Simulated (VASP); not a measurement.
The system is Sr2Rh.

```
Sr Rh
1.0
     0.00000    3.65096    3.65096
     3.65096    0.00000    3.65096
     3.65096    3.65096    0.00000
Sr Rh
2 1
Direct
  0.75000 0.75000 0.75000
  0.25000 0.25000 0.25000
  0.00000 0.00000 0.00000
```

* Program: VASP 6.6.1
* Task: relaxation of cell and atoms
* Functional: PBEsol
* Dispersion: D3(BJ)
* Potentials or basis: VASP PAW PBE potentials, release 64 (Sr_sv, Rh_pv)
* Cutoff: 500 eV
* k mesh: 7 × 7 × 7
* Occupations: methfessel-paxton, width 0.1 eV
* Spin: no spin polarisation

At the start: pressure -3.0 GPa; volume 32.44 Å³/atom.

Q: How do energy, volume and symmetry change on relaxing?

A: Over 3 steps the energy falls by 30.2 meV/atom and the volume is 29.48 Å³/atom (-9.1 %); space group Fm-3m (No. 225, to 0.1 Å) before and after.

The path:
```csv
step,energy change (eV),largest force (eV/Å),pressure (GPa),volume (Å³)
1,0.0000,0.0000,-3.04,97.33
2,-0.0903,0.0000,-0.21,88.91
3,-0.0907,0.0000,-0.01,88.43
```

Final structure:
```yaml
crystal:
  lattice:
    - [0.00000, 3.53615, 3.53615]
    - [3.53615, 0.00000, 3.53615]
    - [3.53615, 3.53615, 0.00000]
  atoms:
    - { symbol: Sr, position: [0.75000, 0.75000, 0.75000] }
    - { symbol: Sr, position: [0.25000, 0.25000, 0.25000] }
    - { symbol: Rh, position: [0.00000, 0.00000, 0.00000] }
```

Caveat: the PAW data sets were made with another functional, which shifts forces and pressure a little.

The PBEsol+D3(BJ) cell relaxation behind this (3 atoms in its input) took 1.9 min of wall time on one MPI rank of Intel Xeon (Emerald Rapids). Command: `mpirun -np 1 vasp_std > vasp.out`. The host was shared with other jobs, which can slow a run.
